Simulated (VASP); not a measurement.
# SnSe2 (Fm-3m) in VASP: settings compared

SnSe2 is run at these levels: r2SCAN, PBE; tasks: single point.

Program: VASP 6.6.1. These are calculated values, not measurements. Logs are shortened: lines on timing, memory, paths and dates and some standing lists are left out, and cuts for length are marked.

**1. The cell of the first run**

The structure is cubic, space group Fm-3m (No. 225). Conventional cell: a = 6.814 Å, b = 6.814 Å, c = 6.814 Å, α = 90.00°, β = 90.00°, γ = 90.00°. Sn (site symmetry m-3m) has 8 Se at 2.95 Å within 3.9 Å. Se (site symmetry -43m) has 4 Sn at 2.95 Å and 6 Se at 3.41 Å within 3.9 Å.

**2. Single point, r2SCAN**

Input file POSCAR:

```
SnSe2
1.0
    0.0000000000      3.4068553633      3.4068553633
    3.4068553633      0.0000000000      3.4068553633
    3.4068553633      3.4068553633      0.0000000000
Sn Se
1 2
Direct
    0.0000000000      0.0000000000      0.0000000000
    0.2500000000      0.2500000000      0.2500000000
    0.7500000000      0.7500000000      0.7500000000
```

Input file INCAR.step1:

```
SYSTEM = SnSe2
PREC = Accurate
ENCUT = 550
ISMEAR = -1
SIGMA = 0.02
LREAL = .False.
LASPH = .True.
NELM = 120
NBANDS = 20
GGA = PE
ALGO = Normal
EDIFF = 1E-5
LWAVE = .True.
LCHARG = .False.
GGA_COMPAT = .False.
```

Input file INCAR.step2:

```
SYSTEM = SnSe2
PREC = Accurate
ENCUT = 550
EDIFF = 1E-6
ISMEAR = -1
SIGMA = 0.02
LREAL = .False.
LASPH = .True.
NELM = 120
ALGO = Normal
ISIF = 2
LWAVE = .False.
LCHARG = .True.
METAGGA = R2SCAN
LMIXTAU = .True.
LELF = .True.
LVHAR = .True.
NBANDS = 20
ISTART = 1
GGA_COMPAT = .False.
```

Input file KPOINTS:

```
Automatic mesh
0
Gamma
  6 6 6
  0 0 0
```

Potentials or basis: VASP PAW PBE potentials, release 64 (Sn_d, Se).

The run is started by

```bash
$ cat potpaw_PBE.64/Sn_d/POTCAR potpaw_PBE.64/Se/POTCAR > POTCAR
$ cp INCAR.step1 INCAR
$ mpirun -np 1 vasp_std > vasp.out
$ cp INCAR.step2 INCAR
$ mpirun -np 1 vasp_std > vasp.out
```

OUTCAR:

```text
SYSTEM = SnSe2
   PREC = Accurate
   ENCUT = 550
   EDIFF = 1E-6
   ISMEAR = -1
   LREAL = .False.
   LASPH = .True.
   NELM = 120
   ISIF = 2
   METAGGA = R2SCAN
   ISTART = 1

 ion  position               nearest neighbor table
   1  0.000  0.000  0.000-   3 2.95   3 2.95   3 2.95   2 2.95   3 2.95   2 2.95   2 2.95   2 2.95

   2  0.250  0.250  0.250-   1 2.95   1 2.95   1 2.95   1 2.95
   3  0.750  0.750  0.750-   1 2.95   1 2.95   1 2.95   1 2.95

  LATTYP: Found a face centered cubic cell.
 ALAT       =     6.8137107266

  Lattice vectors:

 A1 = (   0.0000000000,   3.4068553633,   3.4068553633)
 A2 = (   3.4068553633,   0.0000000000,   3.4068553633)
 A3 = (   3.4068553633,   3.4068553633,   0.0000000000)

Analysis of symmetry for initial positions (statically):
=====================================================================
 Subroutine PRICEL returns:
 Original cell was already a primitive cell.

 Routine SETGRP: Setting up the symmetry group for a
 face centered cubic supercell.

 Subroutine GETGRP returns: Found 48 space group operations
 (whereof 48 operations were pure point group operations)
 out of a pool of 48 trial point group operations.

The static configuration has the point symmetry O_h .

Analysis of symmetry for dynamics (positions and initial velocities):
=====================================================================
 Subroutine PRICEL returns:
 Original cell was already a primitive cell.

 Routine SETGRP: Setting up the symmetry group for a
 face centered cubic supercell.

 Subroutine GETGRP returns: Found 48 space group operations
 (whereof 48 operations were pure point group operations)
 out of a pool of 48 trial point group operations.

The dynamic configuration has the point symmetry O_h .

 Subroutine INISYM returns: Found 48 space group operations
 (whereof 48 operations are pure point group operations),
 and found     1 'primitive' translations

----------------------------------------------------------------------------------------

                                     Primitive cell

  volume of cell :      79.0844

  direct lattice vectors                    reciprocal lattice vectors
     0.000000000  3.406855363  3.406855363    -0.146762908  0.146762908  0.146762908
     3.406855363  0.000000000  3.406855363     0.146762908 -0.146762908  0.146762908
     3.406855363  3.406855363  0.000000000     0.146762908  0.146762908 -0.146762908

  length of vectors
     4.818021060  4.818021060  4.818021060     0.254200813  0.254200813  0.254200813

  position of ions in fractional coordinates (direct lattice)
     0.000000000  0.000000000  0.000000000
     0.250000000  0.250000000  0.250000000
     0.750000000  0.750000000  0.750000000

  ion indices of the primitive-cell ions
   primitive index   ion index
                 1           1
                 2           2
                 3           3

----------------------------------------------------------------------------------------

 KPOINTS: Automatic mesh

Automatic generation of k-mesh.
 Grid dimensions read from file:
 generate k-points for:    6    6    6

 Generating k-lattice:

  Cartesian coordinates                     Fractional coordinates (reciprocal lattice)
    -0.024460485  0.024460485  0.024460485     0.166666667  0.000000000  0.000000000
     0.024460485 -0.024460485  0.024460485     0.000000000  0.166666667  0.000000000
     0.024460485  0.024460485 -0.024460485     0.000000000  0.000000000  0.166666667

  Length of vectors
     0.042366802  0.042366802  0.042366802

  Shift w.r.t. Gamma in fractional coordinates (k-lattice)
     0.000000000  0.000000000  0.000000000

 Subroutine IBZKPT returns following result:
 ===========================================

 Found     16 irreducible k-points:

 Following reciprocal coordinates:
            Coordinates               Weight
  0.000000  0.000000  0.000000      1.000000
  0.166667  0.000000  0.000000      8.000000
  0.333333  0.000000  0.000000      8.000000
  0.500000  0.000000  0.000000      4.000000
  0.166667  0.166667  0.000000      6.000000
  0.333333  0.166667  0.000000     24.000000
[... 8 lines left out ...]
 -0.333333  0.333333  0.166667     24.000000
 -0.333333  0.500000  0.166667     12.000000
   k-points           NKPTS =     16   k-points in BZ     NKDIM =     16   number of bands    NBANDS=     20
   number of dos      NEDOS =    301   number of ions     NIONS =      3
   total plane-waves  NPLWV =  64000
   dimension x,y,z NGX =    40 NGY =   40 NGZ =   40
   dimension x,y,z NGXF=    80 NGYF=   80 NGZF=   80
   ions per type =               1   2
   NGX,Y,Z   is equivalent  to a cutoff of  13.80, 13.80, 13.80 a.u.
   NGXF,Y,Z  is equivalent  to a cutoff of  27.60, 27.60, 27.60 a.u.
 SYSTEM =  SnSe2
   PREC   = accura    normal or accurate (medium, high low for compatibility)
   ISTART =      1    job   : 0-new  1-cont  2-samecut
   ICHARG =      0    charge: 1-file 2-atom 10-const
   ISPIN  =      1    spin polarized calculation?
   LNONCOLLINEAR =      F non collinear calculations
   LSORBIT =      F    spin-orbit coupling
   LASPH  =      T    aspherical Exc in radial PAW
   ENCUT  =  550.0 eV  40.42 Ry    6.36 a.u.   9.21  9.21  9.21*2*pi/ulx,y,z
   NELM   =    120;   NELMIN=  2; NELMDL=  0     # of ELM steps
   EDIFF  = 0.1E-05   stopping-criterion for ELM
   LREAL  =      F    real-space projection
   EDIFFG = 0.1E-04   stopping-criterion for IOM
   NSW    =      0    number of steps for IOM
   IBRION =     -1    ionic relax: 0-MD 1-quasi-New 2-CG
   NFREE  =      0    steps in history (QN), initial steepest desc. (CG)
   ISIF   =      2    stress and relaxation
   ISYM   =      2    0-nonsym 1-usesym 2-fastsym
   POTIM  = 0.5000    time-step for ionic-motion
   TEBEG  =    0.0;   TEEND  =   0.0 temperature during run
   PSTRESS=    0.0 pullay stress
   NELECT =      26.0000    total number of electrons
   NUPDOWN=      -1.0000    fix difference up-down
   EMIN   =  10.00;   EMAX   =-10.00  energy-range for DOS
   EFERMI =   0.00;   METHOD = LEGACY
   ISMEAR =    -1;   SIGMA  =   0.02  broadening in eV -4-tet -1-fermi 0-gaus
   EFERMI_NEDOS =   21; number of points for ismear=-14 and -15
   IALGO  =     38    algorithm
   IMIX   =      4    mixing-type and parameters
     AMIX     =   0.40;   BMIX     =  1.00
     AMIX_MAG =   1.60;   BMIX_MAG =  1.00
  volume/ion in A,a.u.               =      26.36       177.90
  Fermi-wavevector in a.u.,A,eV,Ry     =   1.129888  2.135180 17.369851  1.276648
  Thomas-Fermi vector in A             =   2.266583
   LORBIT       =      0    0 simple, 1 ext, 2 COOP (PROOUT), +10 PAW based schemes
   METAGGA = R2SCAN    functional components
   LHFCALC =     F    Hartree Fock is set to
   AEXX    =    0.0000 exact exchange contribution
   IVDW    =     0    specifies the selected vdW correction
   LEPSILON=     F    determine dielectric tensor
   LRPA    =     F    only Hartree local field effects (RPA)
 non-spin polarized calculation
  energy-cutoff  :      550.00
  volume of cell :       79.08
 maximum number of plane-waves:      2332
 NGX is ok and might be reduce to    40

 number of electron      26.0000004 magnetization

 Free energy of the ion-electron system (eV)
  ---------------------------------------------------
  ext. energy  EPLUGINS =         0.00000000
  ---------------------------------------------------
  free energy    TOTEN  =       -52.93746943 eV

  energy without entropy =      -52.93055517  energy(sigma->0) =      -52.93401230

 E-fermi :   4.3685     XC(G=0): -10.0421

 val. band max:        4.3471789515   @ k =   0.5000   0.3333   0.1667
 cond. band min:       4.4784522881   @ k =   0.3333   0.1667   0.0000
 fundamental gap:      0.1312733366
 Fermi energy:         4.3684690420

 k-point     1 :       0.0000    0.0000    0.0000
  band No.  band energies     occupation
      1     -17.8585      2.00000
      2     -17.8585      2.00000
      3     -17.8585      2.00000
      4     -17.8350      2.00000
      5     -17.8350      2.00000
      6     -10.2651      2.00000
[... 12 lines left out ...]
     19      10.8584      0.00000
     20      11.3148      0.00000

 k-point     2 :       0.1667    0.0000    0.0000
  band No.  band energies     occupation
      1     -17.8603      2.00000
      2     -17.8574      2.00000
      3     -17.8574      2.00000
      4     -17.8350      2.00000
      5     -17.8350      2.00000
      6     -10.0812      2.00000
[... 12 lines left out ...]
     19      11.5402      0.00000
     20      12.1694      0.00000

 k-point     3 :       0.3333    0.0000    0.0000
  band No.  band energies     occupation
      1     -17.8640      2.00000
      2     -17.8555      2.00000
      3     -17.8555      2.00000
      4     -17.8347      2.00000
      5     -17.8347      2.00000
      6      -9.5584      2.00000
[... 12 lines left out ...]
     19      12.8529      0.00000
     20      12.8529      0.00000

 k-point     4 :       0.5000    0.0000    0.0000
  band No.  band energies     occupation
      1     -17.8659      2.00000
      2     -17.8546      2.00000
      3     -17.8546      2.00000
      4     -17.8344      2.00000
      5     -17.8344      2.00000
      6      -8.8527      2.00000
[... 12 lines left out ...]
     19      12.6016      0.00000
     20      12.6016      0.00000

 k-point     5 :       0.1667    0.1667    0.0000
  band No.  band energies     occupation
      1     -17.8621      2.00000
      2     -17.8564      2.00000
      3     -17.8564      2.00000
      4     -17.8355      2.00000
      5     -17.8344      2.00000
      6     -10.0257      2.00000
[... 12 lines left out ...]
     19      11.9821      0.00000
     20      12.5799      0.00000

 k-point     6 :       0.3333    0.1667    0.0000
  band No.  band energies     occupation
      1     -17.8647      2.00000
      2     -17.8554      2.00000
      3     -17.8544      2.00000
      4     -17.8357      2.00000
      5     -17.8340      2.00000
      6      -9.6350      2.00000
[... 12 lines left out ...]
     19      12.3248      0.00000
     20      13.4176      0.00000

 k-point     7 :       0.5000    0.1667    0.0000
  band No.  band energies     occupation
      1     -17.8648      2.00000
      2     -17.8563      2.00000
      3     -17.8534      2.00000
      4     -17.8352      2.00000
      5     -17.8341      2.00000
      6      -8.9989      2.00000
[... 12 lines left out ...]
     19      12.8904      0.00000
     20      14.2785      0.00000
[... 93 lines left out ...]
 k-point    12 :      -0.3333    0.3333    0.0000
  band No.  band energies     occupation
      1     -17.8638      2.00000
      2     -17.8580      2.00000
      3     -17.8521      2.00000
      4     -17.8356      2.00000
      5     -17.8341      2.00000
      6      -8.6787      2.00000
[... 12 lines left out ...]
     19      14.5689      0.00000
     20      14.6363      0.00000

 k-point    13 :       0.5000    0.5000    0.0000
  band No.  band energies     occupation
      1     -17.8730      2.00000
      2     -17.8502      2.00000
      3     -17.8502      2.00000
      4     -17.8371      2.00000
      5     -17.8327      2.00000
      6      -9.0465      2.00000
[... 12 lines left out ...]
     19      12.6115      0.00000
     20      13.6657      0.00000

 k-point    14 :       0.5000    0.3333    0.1667
  band No.  band energies     occupation
      1     -17.8653      2.00000
      2     -17.8563      2.00000
      3     -17.8525      2.00000
      4     -17.8359      2.00000
      5     -17.8338      2.00000
      6      -9.2120      2.00000
[... 12 lines left out ...]
     19      13.1599      0.00000
     20      14.0748      0.00000

 k-point    15 :      -0.3333    0.3333    0.1667
  band No.  band energies     occupation
      1     -17.8625      2.00000
      2     -17.8599      2.00000
      3     -17.8515      2.00000
      4     -17.8356      2.00000
      5     -17.8340      2.00000
      6      -8.6714      2.00000
[... 12 lines left out ...]
     19      13.5775      0.00000
     20      14.3437      0.00000

 k-point    16 :      -0.3333    0.5000    0.1667
  band No.  band energies     occupation
      1     -17.8674      2.00000
      2     -17.8560      2.00000
      3     -17.8502      2.00000
      4     -17.8364      2.00000
      5     -17.8334      2.00000
      6      -8.8352      2.00000
[... 12 lines left out ...]
     19      13.6627      0.00000
     20      13.7356      0.00000

------------------------ aborting loop because EDIFF is reached ----------------------------------------

  FORCE on cell =-STRESS in cart. coord.  units (eV):
  Direction    XX          YY          ZZ          XY          YZ          ZX
  --------------------------------------------------------------------------------------
  -------------------------------------------------------------------------------------
  Total       -0.0152577     -0.0152577     -0.0152577     -0.0000000     -0.0000000     -0.0000000
  in kB       -0.3091063     -0.3091063     -0.3091063     -0.0000000     -0.0000000     -0.0000000
  external PRESSURE =      -0.3091063 kB  Pullay stress =       0.0000000 kB

 VOLUME and BASIS-vectors are now :
 -----------------------------------------------------------------------------
  energy-cutoff  :      550.00
  volume of cell :       79.08
      direct lattice vectors                 reciprocal lattice vectors
     0.000000000  3.406855363  3.406855363    -0.146762908  0.146762908  0.146762908
     3.406855363  0.000000000  3.406855363     0.146762908 -0.146762908  0.146762908
     3.406855363  3.406855363  0.000000000     0.146762908  0.146762908 -0.146762908

 POSITION                                       TOTAL-FORCE (eV/Angst)
 -----------------------------------------------------------------------------------
      0.00000      0.00000      0.00000        -0.000000     -0.000000     -0.000000
      1.70343      1.70343      1.70343         0.000000      0.000000      0.000000
      5.11028      5.11028      5.11028        -0.000000     -0.000000     -0.000000
 -----------------------------------------------------------------------------------
    total drift:                               -0.000000      0.000000      0.000000

  FREE ENERGIE OF THE ION-ELECTRON SYSTEM (eV)
  ---------------------------------------------------
  free  energy   TOTEN  =       -52.9374694265 eV

  energy  without entropy=      -52.9305551723  energy(sigma->0) =      -52.93401230
```

Wall time 2.2 min (1 thread of Intel Xeon (Emerald Rapids), shared host); peak memory 0.27 GiB.

What came out:

| Property | Result |
| --- | --- |
| Free energy | -52.9375 eV |
| Pressure | 0.0 GPa |
| Band gap on the k mesh | zero (bands 13 and 14 overlap by 1.82 eV) |

Caveat: the structure was generated, so it needn't be the stable form of SnSe2; the PAW data sets were made with another functional, which shifts forces and pressure a little; spin-orbit coupling is left out, which moves the levels of the heavy elements.

(Continued in part 2 of 2.)

The gap in the log of VASP goes by the Fermi energy; the results here count the filled bands.